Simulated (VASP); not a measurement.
The system is Rh.

```
Rh
1.0
    -2.36469    2.36469    1.29112
     2.36469   -2.36469    1.29112
     2.36469    2.36469   -1.29112
Rh
2
Direct
  0.00000 0.00000 0.00000
  0.75000 0.25000 0.50000
```

```yaml
Program: VASP 6.6.1
Task: relaxation of cell and atoms
Functional: r2SCAN
Potentials_or_basis: VASP PAW PBE potentials, release 64 (Rh_pv)
Cutoff: 600 eV
k_mesh: 14 × 14 × 9
Occupations: fermi-dirac, width 0.1 eV
Spin: no spin polarisation
```

At the start: pressure 14.7 GPa; volume 14.44 Å³/atom.

How do energy, volume and symmetry change on relaxing?

Over 9 steps the energy falls by 51.1 meV/atom and the volume is 15.31 Å³/atom (+6.1 %); space group I4_1/amd (No. 141, to 0.1 Å) before and after.

Step by step:
```csv
step,energy change (eV),largest force (eV/Å),pressure (GPa),volume (Å³)
1,0.0000,0.0009,14.66,28.88
2,0.1889,0.0004,-20.08,34.73
3,-0.0914,0.0001,-1.81,30.83
4,-0.0916,0.0002,-1.26,30.75
5,-0.1018,0.0004,0.65,30.55
6,-0.1022,0.0003,0.31,30.58
7,-0.1022,0.0003,0.26,30.59
8,-0.1022,0.0001,-0.35,30.67
9,-0.1022,0.0001,0.00,30.63
```

Final structure:
```
Rh
1.0
    -2.37822    2.37829    1.35345
     2.37829   -2.37822    1.35345
     2.37874    2.37874   -1.35334
Rh
2
Cartesian
  2.3783 -2.3782 1.3535
  0.0003 2.3785 0.6768
```

Caveat: the PAW data sets were made with another functional, which shifts forces and pressure a little.

The r2SCAN cell relaxation behind this (2 atoms in its input) needed 38 min (wall time) on 4 MPI ranks of Intel Xeon 6975P-C (Granite Rapids). Command: `mpirun -np 4 vasp_std > vasp.out`. The host was shared with other jobs, which can slow a run.
